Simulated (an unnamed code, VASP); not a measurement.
**La2O3: VASP beside the unnamed code**

File INCAR:

```
SYSTEM = La2O3
PREC = Accurate ; ENCUT = 520
EDIFF = 1E-7 ; ISMEAR = 0
SIGMA = 0.1 ; LREAL = .FALSE.
LASPH = .TRUE. ; NELM = 60
ALGO = Normal ; ISIF = 2
LWAVE = .FALSE. ; LCHARG = .TRUE.
GGA = PE ; LELF = .TRUE.
LVHAR = .TRUE. ; NBANDS = 28
```

KPOINTS

```
regular mesh
0
G
  4 4 4
  0 0 0
```

Contents of POSCAR:

```
La2O3
1.0
    0.0000000000      3.3191520000      4.6167698900
    3.2473913900      0.0000000000      4.6167698900
    3.2473913900      3.3191520000      0.0000000000
La O
2 3
Direct
    0.7406179000      0.7406179000      0.2593821000
    0.2593821000      0.2593821000      0.7406179000
    0.0493323200      0.0493323200      0.4506676800
    0.4506676800      0.4506676800      0.0493323200
    0.0000000000      0.0000000000      0.0000000000
```

Input for the unnamed code:

```yaml
crystal:
  lattice:
    - [0.0, 3.319152, 4.61676989]
    - [3.24739139, 0.0, 4.61676989]
    - [3.24739139, 3.319152, 0.0]
  atoms:
    - { symbol: La, position: [0.7406179, 0.7406179, 0.2593821] }
    - { symbol: La, position: [0.2593821, 0.2593821, 0.7406179] }
    - { symbol: O, position: [0.04933232, 0.04933232, 0.45066768] }
    - { symbol: O, position: [0.45066768, 0.45066768, 0.04933232] }
    - { symbol: O, position: [0.0, 0.0, 0.0] }
basis:
  ecutwfc: 420
kpoints:
  mp_grid: { grid: [4, 4, 4] }
hamiltonian:
  xc: pbe
scf:
  occupations: { method: gaussian, width: 0.1 }
  lower_state_search: "off"
output:
  forces: true
  stress: true
  eigenvalues: true
```

Alike in both runs: task single point; functional PBE; k mesh 4 × 4 × 4; occupations gaussian, width 0.1 eV; no spin polarisation.

|  | VASP | unnamed code |
| --- | --- | --- |
| version | VASP 6.6.1 | unnamed code |
| potentials or method | VASP PAW PBE potentials, release 64 (La, O) | scalar-relativistic, plane waves, PAW |
| plane-wave cutoff (eV) | 520 | 420 |
| valence electrons in the cell | 40 | 40 |

VASP gave:

* gap on the k mesh at the Fermi level (eV): none
* pressure (GPa): -11.7
* traceless stress, the component that is largest in VASP (GPa): -27.42
* rms of the force components (eV/Å): 0.896

Task: Estimate the unnamed code's values.

Result: gap on the k mesh at the Fermi level (eV): none; pressure (GPa): -11.6; traceless stress, the component that is largest in VASP (GPa): -27.42; rms of the force components (eV/Å): 0.897.

Atom by atom the forces differ by 0.002 eV/Å (rms over components). A gap of «none» marks a metal or a gap that the smearing closes.

The k mesh is coarse, so the values compare programs but aren't converged. Neither program's run includes spin-orbit coupling.

How long it took:

- unnamed code: 3.7 s of wall time on 1 thread of an Intel Xeon Platinum 8488C (Sapphire Rapids), started by `dft run input.yaml --threads 1 --pin off --max-ram 2560MiB --backend cpu --events-out ev --progress --plain --runs-dir out`.

Each run was timed once on a host shared with other jobs, which can slow it. A run may also have computed things that aren't shown. The unnamed code was a development build. These times show the scale of the cost.
